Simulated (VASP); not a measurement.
# Tl16ICl15 (a cell with a defect) in VASP: electric field gradients with PBE

Aim: the electric field gradients of Tl16ICl15 (a cell with a defect) with PBE.

All numbers are computed with VASP 6.6.1; they aren't measurements. Logs are shortened: lines on timing, memory, paths and dates and some standing lists are left out, and cuts for length are marked.

**1. The cell of the first run**

The cell holds a defect, 32 atoms: a = 10.844 Å, b = 10.844 Å, c = 10.844 Å, α = 60.00°, β = 60.00°, γ = 60.00°.

**2. Electric field gradients, PBE**

Contents of INCAR:

```
SYSTEM = Tl16ICl15
PREC = Accurate
ENCUT = 520
EDIFF = 1E-8
ISMEAR = -1
SIGMA = 0.01
LREAL = Auto
LASPH = .TRUE.
NELM = 80
ALGO = Normal
ISIF = 2
LWAVE = .FALSE.
LCHARG = .FALSE.
GGA = PE
LEFG = .TRUE.
NBANDS = 182
```

Contents of KPOINTS:

```
regular mesh
0
G
  2 2 2
  0 0 0
```

Contents of POSCAR:

```
Tl16ICl15
1.0
    0.0000000000      7.6680000000      7.6680000000
    7.6680000000      0.0000000000      7.6680000000
    7.6680000000      7.6680000000      0.0000000000
Tl I Cl
16 1 15
Direct
    0.0000000000      0.0000000000      0.0000000000
    0.5000000000      0.0000000000      0.0000000000
    0.0000000000      0.5000000000      0.0000000000
    0.0000000000      0.0000000000      0.5000000000
    0.2500000000      0.2500000000      0.2500000000
    0.5000000000      0.5000000000      0.0000000000
    0.5000000000      0.0000000000      0.5000000000
    0.7500000000      0.2500000000      0.2500000000
    0.0000000000      0.5000000000      0.5000000000
    0.2500000000      0.7500000000      0.2500000000
    0.2500000000      0.2500000000      0.7500000000
    0.5000000000      0.5000000000      0.5000000000
    0.7500000000      0.7500000000      0.2500000000
    0.7500000000      0.2500000000      0.7500000000
    0.2500000000      0.7500000000      0.7500000000
    0.7500000000      0.7500000000      0.7500000000
    0.1250000000      0.1250000000      0.1250000000
    0.6250000000      0.1250000000      0.1250000000
    0.1250000000      0.6250000000      0.1250000000
    0.1250000000      0.1250000000      0.6250000000
    0.3750000000      0.3750000000      0.3750000000
    0.6250000000      0.6250000000      0.1250000000
    0.6250000000      0.1250000000      0.6250000000
    0.8750000000      0.3750000000      0.3750000000
    0.1250000000      0.6250000000      0.6250000000
    0.3750000000      0.8750000000      0.3750000000
    0.3750000000      0.3750000000      0.8750000000
    0.6250000000      0.6250000000      0.6250000000
    0.8750000000      0.8750000000      0.3750000000
    0.8750000000      0.3750000000      0.8750000000
    0.3750000000      0.8750000000      0.8750000000
    0.8750000000      0.8750000000      0.8750000000
```

Potentials or basis: VASP PAW PBE potentials, release 64 (Tl_d, I, Cl).

Started as:

```sh
> cat potpaw_PBE.64/Tl_d/POTCAR potpaw_PBE.64/I/POTCAR potpaw_PBE.64/Cl/POTCAR > POTCAR
> mpirun -np 1 vasp_std > vasp.out
```

OUTCAR:

```text
SYSTEM = Tl16ICl15
   PREC = Accurate
   ENCUT = 520
   EDIFF = 1E-8
   ISMEAR = -1
   LREAL = Auto
   LASPH = .TRUE.
   NELM = 80
   ISIF = 2
   GGA = PE

 ion  position               nearest neighbor table
   1  0.000  0.000  0.000-  17 3.32  32 3.32  19 3.32  20 3.32  29 3.32  30 3.32  31 3.32  18 3.32
                            11 3.83  13 3.83  14 3.83  15 3.83   8 3.83  10 3.83
   2  0.500  0.000  0.000-  18 3.32  31 3.32  22 3.32  23 3.32  26 3.32  27 3.32  17 3.32  32 3.32
                            11 3.83  13 3.83  14 3.83  16 3.83   5 3.83  10 3.83
   3  0.000  0.500  0.000-  19 3.32  30 3.32  22 3.32  24 3.32  25 3.32  27 3.32  17 3.32  32 3.32
                            11 3.83  13 3.83  15 3.83  16 3.83   5 3.83   8 3.83
   4  0.000  0.000  0.500-  20 3.32  29 3.32  23 3.32  24 3.32  25 3.32  26 3.32  17 3.32  32 3.32
                            10 3.83  14 3.83  15 3.83  16 3.83   5 3.83   8 3.83
   5  0.250  0.250  0.250-  17 3.32  21 3.32  19 3.32  20 3.32  18 3.32  24 3.32  26 3.32  27 3.32
                             4 3.83   6 3.83   7 3.83   9 3.83   2 3.83   3 3.83
   6  0.500  0.500  0.000-  22 3.32  27 3.32  21 3.32  18 3.32  19 3.32  28 3.32  30 3.32  31 3.32
                            10 3.83  14 3.83  15 3.83  16 3.83   5 3.83   8 3.83
   7  0.500  0.000  0.500-  23 3.32  26 3.32  21 3.32  18 3.32  20 3.32  28 3.32  29 3.32  31 3.32
                            11 3.83  13 3.83  15 3.83  16 3.83   5 3.83   8 3.83
   8  0.750  0.250  0.250-  18 3.32  24 3.32  21 3.32  22 3.32  23 3.32  17 3.32  29 3.32  30 3.32
                             4 3.83   6 3.83   7 3.83  12 3.83   1 3.83   3 3.83
   9  0.000  0.500  0.500-  24 3.32  25 3.32  21 3.32  19 3.32  20 3.32  28 3.32  29 3.32  30 3.32
[... 43 lines left out ...]
  31  0.375  0.875  0.875-   2 3.32  15 3.32   6 3.32   7 3.32  10 3.32  11 3.32   1 3.32  16 3.32

  32  0.875  0.875  0.875-   1 3.32  16 3.32   3 3.32   4 3.32  13 3.32  14 3.32  15 3.32   2 3.32

  LATTYP: Found a face centered cubic cell.
 ALAT       =    15.3360000000

  Lattice vectors:

 A1 = (   0.0000000000,   7.6680000000,   7.6680000000)
 A2 = (   7.6680000000,   0.0000000000,   7.6680000000)
 A3 = (   7.6680000000,   7.6680000000,   0.0000000000)

Analysis of symmetry for initial positions (statically):
=====================================================================
 Subroutine PRICEL returns:
 Original cell was already a primitive cell.

 Routine SETGRP: Setting up the symmetry group for a
 face centered cubic supercell.

 Subroutine GETGRP returns: Found 48 space group operations
 (whereof  6 operations were pure point group operations)
 out of a pool of 48 trial point group operations.

The static configuration has the point symmetry C_3v.
 The point group associated with its full space group is O_h .

Analysis of symmetry for dynamics (positions and initial velocities):
=====================================================================
 Subroutine PRICEL returns:
 Original cell was already a primitive cell.

 Routine SETGRP: Setting up the symmetry group for a
 face centered cubic supercell.

 Subroutine GETGRP returns: Found 48 space group operations
 (whereof  6 operations were pure point group operations)
 out of a pool of 48 trial point group operations.

The dynamic configuration has the point symmetry C_3v.
 The point group associated with its full space group is O_h .

 Subroutine INISYM returns: Found 48 space group operations
 (whereof  6 operations are pure point group operations),
 and found     1 'primitive' translations

----------------------------------------------------------------------------------------

                                     Primitive cell

  volume of cell :     901.7296

  direct lattice vectors                    reciprocal lattice vectors
     0.000000000  7.668000000  7.668000000    -0.065206051  0.065206051  0.065206051
     7.668000000  0.000000000  7.668000000     0.065206051 -0.065206051  0.065206051
     7.668000000  7.668000000  0.000000000     0.065206051  0.065206051 -0.065206051

  length of vectors
    10.844189596 10.844189596 10.844189596     0.112940194  0.112940194  0.112940194

  position of ions in fractional coordinates (direct lattice)
     0.000000000  0.000000000  0.000000000
     0.500000000  0.000000000  0.000000000
[... 122 lines left out ...]
   ISYM   =      2    0-nonsym 1-usesym 2-fastsym
   POTIM  = 0.5000    time-step for ionic-motion
   TEBEG  =    0.0;   TEEND  =   0.0 temperature during run
   PSTRESS=    0.0 pullay stress
   NELECT =     320.0000    total number of electrons
   NUPDOWN=      -1.0000    fix difference up-down
   EMIN   =  10.00;   EMAX   =-10.00  energy-range for DOS
   EFERMI =   0.00;   METHOD = LEGACY
   ISMEAR =    -1;   SIGMA  =   0.01  broadening in eV -4-tet -1-fermi 0-gaus
   EFERMI_NEDOS =   21; number of points for ismear=-14 and -15
   IALGO  =     38    algorithm
   IMIX   =      4    mixing-type and parameters
     AMIX     =   0.40;   BMIX     =  1.00
     AMIX_MAG =   1.60;   BMIX_MAG =  1.00
  volume/ion in A,a.u.               =      28.18       190.16
  Fermi-wavevector in a.u.,A,eV,Ry     =   1.159043  2.190273 18.277790  1.343380
  Thomas-Fermi vector in A             =   2.295639
   LORBIT       =      0    0 simple, 1 ext, 2 COOP (PROOUT), +10 PAW based schemes
   GGA     = PE    functional components
[... 5 lines left out ...]
 non-spin polarized calculation
  energy-cutoff  :      520.00
  volume of cell :      901.73
 maximum number of plane-waves:     24356
 NGX is ok and might be reduce to    84

 number of electron     319.9999980 magnetization

 Free energy of the ion-electron system (eV)
  ---------------------------------------------------
  ext. energy  EPLUGINS =         0.00000000
  ---------------------------------------------------
  free energy    TOTEN  =       -94.50950784 eV

  energy without entropy =      -94.50950784  energy(sigma->0) =      -94.50950784

 E-fermi :   3.3359     XC(G=0):  -9.1998

 val. band max:        3.0457783439   @ k =   0.0000   0.0000   0.0000
 cond. band min:       4.9565336756   @ k =   0.0000   0.0000   0.0000
 fundamental gap:      1.9107553318
 Fermi energy:         3.3359473953

 k-point     1 :       0.0000    0.0000    0.0000
  band No.  band energies     occupation
      1     -10.8432      2.00000
      2     -10.6157      2.00000
      3     -10.6157      2.00000
      4     -10.5911      2.00000
      5     -10.5911      2.00000
      6     -10.5911      2.00000
[... 514 lines left out ...]
    171       6.8407      0.00000
    172       6.8407      0.00000
 [bands above 172 left out]

------------------------ aborting loop because EDIFF is reached ----------------------------------------

  FORCE on cell =-STRESS in cart. coord.  units (eV):
  Direction    XX          YY          ZZ          XY          YZ          ZX
  --------------------------------------------------------------------------------------
  -------------------------------------------------------------------------------------
  Total       10.7961502     10.7961502     10.7961502      0.0000000      0.0000000      0.0000000
  in kB       19.1824111     19.1824111     19.1824111      0.0000000      0.0000000      0.0000000
  external PRESSURE =      19.1824111 kB  Pullay stress =       0.0000000 kB

 VOLUME and BASIS-vectors are now :
 -----------------------------------------------------------------------------
  energy-cutoff  :      520.00
  volume of cell :      901.73
      direct lattice vectors                 reciprocal lattice vectors
     0.000000000  7.668000000  7.668000000    -0.065206051  0.065206051  0.065206051
     7.668000000  0.000000000  7.668000000     0.065206051 -0.065206051  0.065206051
     7.668000000  7.668000000  0.000000000     0.065206051  0.065206051 -0.065206051

 POSITION                                       TOTAL-FORCE (eV/Angst)
 -----------------------------------------------------------------------------------
      0.00000      0.00000      0.00000        -0.214235     -0.214235     -0.214235
      0.00000      3.83400      3.83400        -0.214235      0.214235      0.214235
      3.83400      0.00000      3.83400         0.214235     -0.214235      0.214235
      3.83400      3.83400      0.00000         0.214235      0.214235     -0.214235
      3.83400      3.83400      3.83400         0.214235      0.214235      0.214235
      3.83400      3.83400      7.66800         0.012719      0.012719     -0.012719
[... 24 lines left out ...]
     13.41900      9.58500      9.58500        -0.025987     -0.000000      0.000000
     13.41900     13.41900     13.41900         0.000000     -0.000000     -0.000000
 -----------------------------------------------------------------------------------
    total drift:                                0.000000      0.000000      0.000000

  FREE ENERGIE OF THE ION-ELECTRON SYSTEM (eV)
  ---------------------------------------------------
  free  energy   TOTEN  =       -94.5095078354 eV

  energy  without entropy=      -94.5095078354  energy(sigma->0) =      -94.50950784

 Electric field gradients (V/A^2)
---------------------------------------------------------------------
 ion       V_xx      V_yy      V_zz      V_xy      V_xz      V_yz
---------------------------------------------------------------------
   1       0.000     0.000     0.000   -28.480   -28.480   -28.480
   2      -0.000     0.000     0.000    28.478    28.478   -28.480
   3       0.000    -0.000     0.000    28.478   -28.480    28.478
   4       0.000     0.000    -0.000   -28.480    28.478    28.478
   5       0.000     0.000     0.000   -28.480   -28.480   -28.480
   6      -0.000    -0.000     0.000    -1.360     1.358     1.358
[... 24 lines left out ...]
  31       0.035    -0.017    -0.017    -0.001    -0.001    -0.001
  32      -0.000    -0.000    -0.000    -0.001    -0.001    -0.001
---------------------------------------------------------------------

 Electric field gradients after diagonalization (V/A^2)
 (convention: |V_zz| > |V_xx| > |V_yy|)
----------------------------------------------------------------------
 ion       V_xx      V_yy      V_zz     asymmetry (V_yy - V_xx)/ V_zz
----------------------------------------------------------------------
   1      28.480    28.480   -56.960       0.000
   2      28.480    28.478   -56.958       0.000
   3      28.480    28.478   -56.958       0.000
   4      28.480    28.478   -56.958       0.000
   5      28.480    28.480   -56.960       0.000
   6       1.360     1.357    -2.717       0.001
[... 24 lines left out ...]
  31      -0.018    -0.017     0.035       0.043
  32       0.001     0.001    -0.001       0.000
----------------------------------------------------------------------

           NMR quadrupolar parameters

 Cq : quadrupolar parameter    Cq=e*Q*V_zz/h
 eta: asymmetry parameters     (V_yy - V_xx)/ V_zz
 Q  : nuclear electric quadrupole moment in mb (millibarn)
----------------------------------------------------------------------
 ion       Cq(MHz)       eta       Q (mb)
----------------------------------------------------------------------
   1      -0.138       0.000       1.000
   2      -0.138       0.000       1.000
   3      -0.138       0.000       1.000
   4      -0.138       0.000       1.000
   5      -0.138       0.000       1.000
   6      -0.007       0.001       1.000
[... 24 lines left out ...]
  31       0.000       0.043       1.000
  32      -0.000       0.000       1.000
----------------------------------------------------------------------
```

It took 37 min on 1 thread of Intel Xeon Platinum 8259CL at 2.50GHz (Skylake/Cascade Lake), shared host; peak memory 1.3 GiB.

Results:

| Item | Value |
| --- | --- |
| Free energy | -94.5095 eV |
| Pressure | 1.9 GPa |
| Largest force | 0.371 eV/Å |
| Band gap on the k mesh | 1.91 eV |
| Largest electric field gradient by atom | Tl -57.0, -2.7 (each value once); I +0.0; Cl -0.5, +0.0 (each value once) V/Å² |

Forces in eV/Å, atoms in the order of the input:
```
Tl  -0.214 -0.214 -0.214
Tl  -0.214  0.214  0.214
Tl   0.214 -0.214  0.214
Tl   0.214  0.214 -0.214
Tl   0.214  0.214  0.214
Tl   0.013  0.013 -0.013
Tl   0.013 -0.013  0.013
Tl   0.214 -0.214 -0.214
Tl  -0.013  0.013  0.013
Tl  -0.214  0.214 -0.214
Tl  -0.214 -0.214  0.214
Tl  -0.013 -0.013 -0.013
Tl  -0.013 -0.013  0.013
Tl  -0.013  0.013 -0.013
Tl   0.013 -0.013 -0.013
Tl   0.013  0.013  0.013
I    0.000  0.000  0.000
Cl   0.000  0.000  0.000
Cl   0.000  0.000  0.000
Cl   0.000  0.000  0.000
Cl   0.000  0.000  0.000
Cl   0.000  0.000  0.000
Cl   0.000  0.000  0.000
Cl   0.026  0.000  0.000
Cl   0.000  0.000  0.000
Cl   0.000  0.026  0.000
Cl   0.000  0.000  0.026
Cl   0.000  0.000  0.000
Cl   0.000  0.000 -0.026
Cl   0.000 -0.026  0.000
Cl  -0.026  0.000  0.000
Cl   0.000  0.000  0.000
```

Levels at points of the mesh, in eV from the valence-band top:
```
           k point  band 158  band 159  band 160  band 161  band 162  band 163
(0.00, 0.00, 0.00)      0.00      0.00      0.00      1.91      1.91      2.09
(0.50, 0.00, 0.00)     -0.52     -0.28     -0.28      2.95      2.95      3.13
(0.50, 0.50, 0.00)     -0.62     -0.40     -0.40      3.29      3.34      3.39
```

Electric field gradients, principal values (V/Å²):
```tsv
atom	least	middle	greatest (by size)
1 Tl	28.480	28.480	-56.960
2 Tl	28.478	28.480	-56.958
3 Tl	28.478	28.480	-56.958
4 Tl	28.478	28.480	-56.958
5 Tl	28.480	28.480	-56.960
6 Tl	1.357	1.360	-2.717
7 Tl	1.357	1.360	-2.717
8 Tl	28.478	28.480	-56.958
9 Tl	1.357	1.360	-2.717
10 Tl	28.478	28.480	-56.958
11 Tl	28.478	28.480	-56.958
12 Tl	1.360	1.360	-2.720
13 Tl	1.357	1.360	-2.717
14 Tl	1.357	1.360	-2.717
15 Tl	1.357	1.360	-2.717
16 Tl	1.360	1.360	-2.720
17 I	0.000	0.000	0.000
18 Cl	0.108	0.382	-0.490
19 Cl	0.108	0.382	-0.490
20 Cl	0.108	0.382	-0.490
21 Cl	-0.001	0.001	0.001
22 Cl	0.107	0.384	-0.490
23 Cl	0.107	0.384	-0.490
24 Cl	-0.017	-0.018	0.035
25 Cl	0.107	0.384	-0.490
26 Cl	-0.017	-0.018	0.035
27 Cl	-0.017	-0.018	0.035
28 Cl	-0.001	0.001	0.001
29 Cl	-0.017	-0.018	0.035
30 Cl	-0.017	-0.018	0.035
31 Cl	-0.017	-0.018	0.035
32 Cl	-0.001	0.001	0.001
```

Caveat: without QUAD_EFG the Cq values of the log hold for a quadrupole moment of 1 mb, not for the nuclei; spin-orbit coupling is left out, which moves the levels of the heavy elements.
